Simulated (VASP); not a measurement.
# Hf4Si (Im-3m) in VASP: notebook

Hf4Si is run at these levels: PBE; tasks: single point, relaxation of cell and atoms.

Everything below comes from runs of VASP 6.6.1. Logs are shortened: lines on timing, memory, paths and dates and some standing lists are left out, and cuts for length are marked.

**1. The cell of the first run**

Symmetry: Im-3m, No. 229, cubic system. The conventional cell has a = 6.184 Å, b = 6.184 Å, c = 6.184 Å, α = 90.00°, β = 90.00°, γ = 90.00°. Within 3.5 Å of Hf (site symmetry -3m) lie 2 Si at 2.68 Å and 6 Hf at 3.09 Å. Within 3.5 Å of Si (site symmetry m-3m) lie 8 Hf at 2.68 Å.

The cell was generated, and may not be a known phase.

**2. Single point, PBE**

Contents of INCAR:

```
  ALGO = Normal
  EDIFF = 1E-6
  ENCUT = 500
  GGA = PE
  GGA_COMPAT = F
  ISIF = 2
  ISMEAR = 0
  LASPH = T
  LCHARG = T
  LELF = T
  LREAL = F
  LVHAR = T
  LWAVE = F
  NBANDS = 30
  NELM = 120
  PREC = Accurate
  SIGMA = 0.2
```

Contents of KPOINTS:

```
k-points
0
Gamma
  4 4 4
```

Contents of POSCAR:

```
Hf4Si
1.0
   -3.0922337173      3.0922337173      3.0922337173
    3.0922337173     -3.0922337173      3.0922337173
    3.0922337173      3.0922337173     -3.0922337173
Hf Si
4 1
Direct
    0.0000000000      0.0000000000      0.5000000000
    0.0000000000      0.5000000000      0.0000000000
    0.5000000000      0.0000000000      0.0000000000
    0.5000000000      0.5000000000      0.5000000000
    0.0000000000      0.0000000000      0.0000000000
```

Potentials or basis: VASP PAW PBE potentials, release 64 (Hf_pv, Si).

Run with:

```bash
$ cat potpaw_PBE.64/Hf_pv/POTCAR potpaw_PBE.64/Si/POTCAR > POTCAR
$ mpirun -np 1 vasp_std > vasp.out
```

OUTCAR:

```text
EDIFF = 1E-6
   ENCUT = 500
   GGA = PE
   ISIF = 2
   ISMEAR = 0
   LASPH = T
   LREAL = F
   NELM = 120
   PREC = Accurate

 ion  position               nearest neighbor table
   1  0.000  0.000  0.500-   5 2.68   5 2.68   4 3.09   2 3.09   3 3.09   2 3.09   3 3.09   4 3.09

   2  0.000  0.500  0.000-   5 2.68   5 2.68   4 3.09   1 3.09   3 3.09   1 3.09   4 3.09   3 3.09

   3  0.500  0.000  0.000-   5 2.68   5 2.68   4 3.09   1 3.09   4 3.09   2 3.09   1 3.09   2 3.09

   4  0.500  0.500  0.500-   5 2.68   5 2.68   3 3.09   1 3.09   3 3.09   2 3.09   1 3.09   2 3.09

   5  0.000  0.000  0.000-   1 2.68   2 2.68   3 2.68   4 2.68   1 2.68   2 2.68   3 2.68   4 2.68

  LATTYP: Found a body centered cubic cell.
 ALAT       =     6.1844674346

  Lattice vectors:

 A1 = (  -3.0922337173,   3.0922337173,   3.0922337173)
 A2 = (   3.0922337173,  -3.0922337173,   3.0922337173)
 A3 = (   3.0922337173,   3.0922337173,  -3.0922337173)

Analysis of symmetry for initial positions (statically):
=====================================================================
 Subroutine PRICEL returns:
 Original cell was already a primitive cell.

 Routine SETGRP: Setting up the symmetry group for a
 body centered cubic supercell.

 Subroutine GETGRP returns: Found 48 space group operations
 (whereof 48 operations were pure point group operations)
 out of a pool of 48 trial point group operations.

The static configuration has the point symmetry O_h .

Analysis of symmetry for dynamics (positions and initial velocities):
=====================================================================
 Subroutine PRICEL returns:
 Original cell was already a primitive cell.

 Routine SETGRP: Setting up the symmetry group for a
 body centered cubic supercell.

 Subroutine GETGRP returns: Found 48 space group operations
 (whereof 48 operations were pure point group operations)
 out of a pool of 48 trial point group operations.

The dynamic configuration has the point symmetry O_h .

 Subroutine INISYM returns: Found 48 space group operations
 (whereof 48 operations are pure point group operations),
 and found     1 'primitive' translations

----------------------------------------------------------------------------------------

                                     Primitive cell
[... 79 lines left out ...]
   NELM   =    120;   NELMIN=  2; NELMDL= -5     # of ELM steps
   EDIFF  = 0.1E-05   stopping-criterion for ELM
   LREAL  =      F    real-space projection
   EDIFFG = 0.1E-04   stopping-criterion for IOM
   NSW    =      0    number of steps for IOM
   IBRION =     -1    ionic relax: 0-MD 1-quasi-New 2-CG
   NFREE  =      0    steps in history (QN), initial steepest desc. (CG)
   ISIF   =      2    stress and relaxation
   ISYM   =      2    0-nonsym 1-usesym 2-fastsym
   POTIM  = 0.5000    time-step for ionic-motion
   TEBEG  =    0.0;   TEEND  =   0.0 temperature during run
   PSTRESS=    0.0 pullay stress
   NELECT =      44.0000    total number of electrons
   NUPDOWN=      -1.0000    fix difference up-down
   EMIN   =  10.00;   EMAX   =-10.00  energy-range for DOS
   EFERMI =   0.00;   METHOD = LEGACY
   ISMEAR =     0;   SIGMA  =   0.20  broadening in eV -4-tet -1-fermi 0-gaus
   EFERMI_NEDOS =   21; number of points for ismear=-14 and -15
   IALGO  =     38    algorithm
   IMIX   =      4    mixing-type and parameters
     AMIX     =   0.40;   BMIX     =  1.00
     AMIX_MAG =   1.60;   BMIX_MAG =  1.00
  volume/ion in A,a.u.               =      23.65       159.63
  Fermi-wavevector in a.u.,A,eV,Ry     =   1.177425  2.225011 18.862174  1.386331
  Thomas-Fermi vector in A             =   2.313772
   LORBIT       =      0    0 simple, 1 ext, 2 COOP (PROOUT), +10 PAW based schemes
   GGA     = PE    functional components
   LHFCALC =     F    Hartree Fock is set to
   AEXX    =    0.0000 exact exchange contribution
   IVDW    =     0    specifies the selected vdW correction
   LEPSILON=     F    determine dielectric tensor
   LRPA    =     F    only Hartree local field effects (RPA)
 non-spin polarized calculation
 Gauss-broadening in eV      SIGMA  =   0.20
  energy-cutoff  :      500.00
  volume of cell :      118.27
 maximum number of plane-waves:      3043
 NGX is ok and might be reduce to    40

 number of electron      44.0000007 magnetization

 Free energy of the ion-electron system (eV)
  ---------------------------------------------------
  ext. energy  EPLUGINS =         0.00000000
  ---------------------------------------------------
  free energy    TOTEN  =       -43.10165414 eV

  energy without entropy =      -42.93098959  energy(sigma->0) =      -43.01632187

 E-fermi :   4.0988     XC(G=0): -10.5534

 val. band max:        4.0444038468   @ k =   0.5000   0.0000   0.0000
 cond. band min:       4.1071730092   @ k =   0.2500   0.2500   0.0000
 fundamental gap:      0.0627691624
 Fermi energy:         4.0987909888

 k-point     1 :       0.0000    0.0000    0.0000
  band No.  band energies     occupation
      1     -26.6553      2.00000
      2     -26.6553      2.00000
      3     -26.6553      2.00000
      4     -26.6192      2.00000
      5     -26.6192      2.00000
      6     -26.6192      2.00000
[... 253 lines left out ...]
     29       6.8998      0.00000
     30       6.8998      0.00000

------------------------ aborting loop because EDIFF is reached ----------------------------------------

  FORCE on cell =-STRESS in cart. coord.  units (eV):
  Direction    XX          YY          ZZ          XY          YZ          ZX
  --------------------------------------------------------------------------------------
  -------------------------------------------------------------------------------------
  Total       -0.0651161     -0.0651161     -0.0651161      0.0000000     -0.0000000      0.0000000
  in kB       -0.8821091     -0.8821091     -0.8821091      0.0000000     -0.0000000      0.0000000
  external PRESSURE =      -0.8821091 kB  Pullay stress =       0.0000000 kB

 VOLUME and BASIS-vectors are now :
 -----------------------------------------------------------------------------
  energy-cutoff  :      500.00
  volume of cell :      118.27
      direct lattice vectors                 reciprocal lattice vectors
    -3.092233717  3.092233717  3.092233717     0.000000000  0.161695410  0.161695410
     3.092233717 -3.092233717  3.092233717     0.161695410  0.000000000  0.161695410
     3.092233717  3.092233717 -3.092233717     0.161695410  0.161695410  0.000000000

 POSITION                                       TOTAL-FORCE (eV/Angst)
 -----------------------------------------------------------------------------------
      1.54612      1.54612     -1.54612        -0.000000      0.000000      0.000000
      1.54612     -1.54612      1.54612         0.000000     -0.000000      0.000000
     -1.54612      1.54612      1.54612        -0.000000      0.000000     -0.000000
      1.54612      1.54612      1.54612        -0.000000      0.000000     -0.000000
      0.00000      0.00000      0.00000        -0.000000     -0.000000     -0.000000
 -----------------------------------------------------------------------------------
    total drift:                                0.000000     -0.000000      0.000000

  FREE ENERGIE OF THE ION-ELECTRON SYSTEM (eV)
  ---------------------------------------------------
  free  energy   TOTEN  =       -43.1016541405 eV

  energy  without entropy=      -42.9309895948  energy(sigma->0) =      -43.01632187
```

stdout:

```text
POSCAR found type information on POSCAR HfSi
 POSCAR found :  2 types and       5 ions
 scaLAPACK will be used
 LDA part: xc-table for (Slater+PW92), standard interpolation
 POSCAR, INCAR and KPOINTS ok, starting setup
 FFT: planning ... GRIDC
 FFT: planning ... GRID_SOFT
 FFT: planning ... GRID
 WAVECAR not read
 entering main loop
```

Wall time 31 s (1 thread of Intel Xeon 8481C, shared host); peak memory 0.24 GiB.

What came out:

* Free energy: -43.1017 eV
* Pressure: -0.1 GPa
* Band gap on the k mesh: zero (bands 22 and 23 overlap by 1.73 eV)

Caveat: spin-orbit coupling is left out, which moves the levels of the heavy elements.

**3. Relaxation of cell and atoms, PBE**

This run uses another cell than the first one, of 19.15 Å³/atom.

Contents of INCAR:

```
SYSTEM = Hf4Si
  PREC = Accurate
  ENCUT = 500
  EDIFF = 1E-7
  ISMEAR = 0
  SIGMA = 0.2
  LREAL = .FALSE.
  LASPH = .TRUE.
  NELM = 120
  ALGO = Normal
  ISIF = 3
  LWAVE = .FALSE.
  LCHARG = .FALSE.
  GGA = PE
  IBRION = 2
  NSW = 36
  EDIFFG = -0.08
  GGA_COMPAT = .FALSE.
  NELMIN = 4
```

Contents of KPOINTS:

```
Automatic mesh
0
G
  4 4 4
  0 0 0
```

Changes to POSCAR since step 2:

```diff
@@ -2,5 +2,5 @@
 1.0
-   -3.0922337173      3.0922337173      3.0922337173
-    3.0922337173     -3.0922337173      3.0922337173
-    3.0922337173      3.0922337173     -3.0922337173
+   -2.8821853200      2.8821853200      2.8821853200
+    2.8821853200     -2.8821853200      2.8821853200
+    2.8821853200      2.8821853200     -2.8821853200
 Hf Si
```

Potentials or basis: VASP PAW PBE potentials, release 64 (Hf_pv, Si).

Run with:

```bash
$ cat potpaw_PBE.64/Hf_pv/POTCAR potpaw_PBE.64/Si/POTCAR > POTCAR
$ mpirun -np 1 vasp_std > vasp.out
```

Run time: 87 s. Hardware: 1 thread of Intel Xeon 8481C, shared host; peak memory 0.21 GiB.

The run converged. Its results:

```
Free energy                           : -43.0952 eV
Relaxed volume                        : 23.66 Å³/atom
Relaxed cell                          : a = 5.356 Å, b = 5.356 Å, c = 5.356 Å, α = 109.47°, β = 109.47°, γ = 109.47°
Space group after relaxing (to 0.1 Å) : Im-3m (No. 229)
Energy gained by relaxing             : 335.1 meV/atom
Ionic steps                           : 4
Pressure after relaxing               : -0.1 GPa
Band gap on the k mesh                : zero (bands 22 and 23 overlap by 1.73 eV)
```

The path:
| step | energy change (eV) | largest force (eV/Å) | pressure (GPa) | volume (Å³) |
| --- | --- | --- | --- | --- |
| 1 | 0.0000 | 0.0000 | 28.05 | 95.77 |
| 2 | 0.0562 | 0.0000 | -14.24 | 150.17 |
| 3 | -1.6731 | 0.0000 | -0.77 | 119.12 |
| 4 | -1.6754 | 0.0000 | -0.13 | 118.29 |

Final structure:
```
Hf Si
1.0
    -3.09243    3.09243    3.09243
     3.09243   -3.09243    3.09243
     3.09243    3.09243   -3.09243
Hf Si
4 1
Direct
  0.00000 0.00000 0.50000
  0.00000 0.50000 0.00000
  0.50000 0.00000 0.00000
  0.50000 0.50000 0.50000
  0.00000 0.00000 0.00000
```

Levels at points of the mesh, in eV from the Fermi level:
```csv
k point,band 19,band 20,band 21,band 22,band 23,band 24,band 25,band 26
"(0.00, 0.00, 0.00)",-1.10,-1.10,-1.10,-0.80,-0.80,-0.80,2.48,2.48
"(0.50, 0.00, 0.00)",-0.94,-0.24,-0.10,-0.05,0.09,0.82,1.56,1.70
"(0.50, 0.50, 0.50)",-1.44,-0.34,-0.34,-0.33,-0.33,-0.33,1.89,1.89
```

Caveat: the k points lie up to 0.36 Å⁻¹ apart in the final cell, too coarse for converged energies and pressures of a metal; the volume moved by over 15 % at a fixed basis, so the end points are rough; spin-orbit coupling is left out, which moves the levels of the heavy elements.

The gap in the log of VASP goes by the Fermi energy; the results here count the filled bands.